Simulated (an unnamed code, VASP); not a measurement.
Ni: VASP beside the unnamed code

```
Ni
1.0
     2.34701    0.00000    0.00000
     0.00000    2.34701    0.00000
     0.00000    0.00000    2.34701
Ni
1
Direct
  0.00000 0.00000 0.00000
```

Alike in both runs: task single point; functional LDA; k mesh 23 × 23 × 23; occupations fermi-dirac, width 0.05 eV; collinear spin.

```csv
,VASP,unnamed code
version,VASP 6.6.1,unnamed code
potentials or method,"VASP PAW LDA potentials, release 64 (Ni), cutoff 520 eV","plane waves (420 eV) with PAW, scalar-relativistic"
valence electrons in the cell,10,18
```

|  | VASP | unnamed code | unnamed code less VASP |
| --- | --- | --- | --- |
| pressure (GPa) | -16.1 | -16.0 | +0.11 |
| net moment per atom (μB) | 0.52 | 0.58 | +0.058 |
| size of the moment on the site where the two differ most (μB) | 0.52 | 0.59 | +0.066 |

LDA's correlation is that of Perdew and Zunger in VASP and of Perdew and Wang (1992) in the unnamed code. Site moments also hang on the region over which each program counts them. VASP's potentials hold 10 valence electrons a cell and the unnamed code's 18, so a difference there can come from the potentials and not from the codes.
